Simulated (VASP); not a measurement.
Runs of VASP 6.6.1 on KRh. The structure is that of space group P6/mmm (No. 191), or close to it. The cells are those of the table. The cell was generated, and may not be a known phase.

```csv
task,spin,cell,k mesh,cutoff (eV),gap on the mesh (eV),pressure (GPa)
single point,off,"a = 2.894, b = 2.894, c = 5.757 Å, angles 90.0, 90.0, 120.0°, 2 atoms",6 × 6 × 4,520,none,0.1
relaxation of cell and atoms,off,"relaxed from a = 2.894, b = 2.894, c = 5.757 Å, angles 90.0, 90.0, 120.0°, 2 atoms",24 × 24 × 10,600,none,0.0
single point,off,"a = 3.325, b = 3.325, c = 5.761 Å, angles 90.0, 90.0, 120.0°, 2 atoms",6 × 6 × 4,520,none,-5.2
single point,"collinear, ferromagnetic start","a = 2.894, b = 2.894, c = 5.757 Å, angles 90.0, 90.0, 120.0°, 2 atoms",6 × 6 × 4,520,none,0.1
single point,off,"a = 2.892, b = 2.892, c = 5.768 Å, angles 90.0, 90.0, 120.0°, 2 atoms",24 × 24 × 10,520,none,(a)
```

Alike in all rows: level PBE; potentials or basis VASP PAW PBE potentials, release 64 (K_sv, Rh_pv); smearing gaussian 0.1 eV.

**Question.** Fill in the values left out.

**Answer.** (a) 0.3.

Caveats: some runs use coarse meshes; a moment this small can come from the mesh or the smearing (at least some runs).

A k mesh can miss the band edges, and the runs leave out spin-orbit coupling on Rh.

A gap of «none» marks levels without a gap at the run's occupations.

Wall times with 2 atoms in the input: PBE single point (4 runs), 8.9 s to 2.2 min each; PBE cell relaxation, 4.9 min. They ran on one MPI rank of Intel Xeon 6975P-C (Granite Rapids). Launch command: `mpirun -np 1 vasp_std > vasp.out`. This isn't a like-for-like benchmark. The hosts were shared with other jobs.
